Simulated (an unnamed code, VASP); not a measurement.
Mg5Te3 in VASP and in the unnamed code

```
CELL_PARAMETERS angstrom
3.90707 0.00000 0.00000
0.00000 3.90707 0.00000
0.00000 0.00000 13.26174
ATOMIC_POSITIONS crystal
Mg 0.00000 0.00000 0.87635
Mg 0.00000 0.00000 0.12365
Mg 0.00000 0.00000 0.37908
Mg 0.00000 0.00000 0.62092
Mg 0.50000 0.50000 0.00000
Te 0.50000 0.50000 0.21844
Te 0.50000 0.50000 0.50000
Te 0.50000 0.50000 0.78156
```

Change from the starting cell: species swapped into the Zn5Pd3 type (P4/mmm, No. 123).

Alike in both runs: task relaxation of cell and atoms; functional PBE; k mesh 8 × 8 × 4; occupations gaussian, width 0.1 eV; no spin polarisation.

|  | VASP | unnamed code |
| --- | --- | --- |
| version | VASP 6.6.1 | unnamed code |
| potentials or method | VASP PAW PBE potentials, release 64 (Mg, Te) | scalar-relativistic, plane waves, PAW |
| plane-wave cutoff (eV) | 600 | 420 |
| valence electrons in the cell | 28 | 98 |

The unnamed code gave:

- gap on the k mesh at the Fermi level, each at its own relaxed structure (eV): none
- relaxed volume (Å³/atom): 25.35
- relaxed length of the cell vector where the two differ most in proportion (Å): 13.270

Q: Which values does VASP return?

A: gap on the k mesh at the Fermi level, each at its own relaxed structure (eV): none; relaxed volume (Å³/atom): 25.30; relaxed length of the cell vector where the two differ most in proportion (Å): 13.259.

A gap of «none» marks a metal or a gap that the smearing closes. VASP's potentials hold 28 valence electrons a cell and the unnamed code's 98, so a difference there can come from the potentials and not from the codes.

Neither program's run includes spin-orbit coupling.

Run times:

|  | VASP | unnamed code |
| --- | --- | --- |
| wall time | not given | 173 s |
| run on | 1 core | 1 thread |
| processor | Intel Xeon Platinum 8259CL (Skylake/Cascade Lake) | Intel Xeon Platinum 8259CL (Skylake/Cascade Lake) |
| launch command | `mpirun -np 1 vasp_std > vasp.out` | `dft run input.yaml --threads 1 --pin off --max-ram 2560MiB --backend cpu --events-out ev --progress --plain --runs-dir out` |

Each time is that of a single run on a shared host, so it is rough. The unnamed code's time covers its whole relaxation, of 5 steps. The unnamed code was a development build.
